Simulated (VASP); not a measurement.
**BaTe: single point with PBEsol**

BaTe:

```
Ba Te
1.0
     0.00000    3.47137    3.47137
     3.47137    0.00000    3.47137
     3.47137    3.47137    0.00000
Ba Te
1 1
Direct
  0.00000 0.00000 0.00000
  0.50000 0.50000 0.50000
```

```yaml
Program: VASP 6.6.1
Task: single point
Functional: PBEsol
Potentials_or_basis: VASP PAW PBE potentials, release 64 (Ba_sv, Te)
Cutoff: 520 eV
k_mesh: 6 × 6 × 6
Occupations: gaussian, width 0.01 eV
Spin: no spin polarisation
Dipole_correction: no
Further_INCAR_settings: ALGO = Normal; EDIFF = 1e-06; NBANDS = 15
```

```
Pressure               : 0.4 GPa
Band gap on the k mesh : 1.37 eV (least direct gap 1.76 eV)
```

Levels at points of the mesh, in eV from the valence-band top:
```
           k point  band 5  band 6  band 7  band 8  band 9  band 10  band 11  band 12
(0.00, 0.00, 0.00)   -9.64    0.00    0.00    0.00    2.85     2.85     2.85     2.85
(0.50, 0.00, 0.00)   -8.81   -2.35   -1.20   -1.20    4.11     4.76     4.90     4.90
(0.50, 0.50, 0.00)   -9.42   -1.16   -0.39   -0.39    1.37     4.45     4.64     5.68
```

It took 12 s on 1 thread of Intel(R) Xeon(R) 6975P-C (Granite Rapids), with other jobs on the host, peak memory 0.24 GiB.

Caveat: the PAW data sets were made with another functional, which shifts forces and pressure a little; spin-orbit coupling is left out, which moves the levels of the heavy elements. Expect the measured gap to be larger: semilocal functionals such as PBEsol lack the derivative discontinuity.
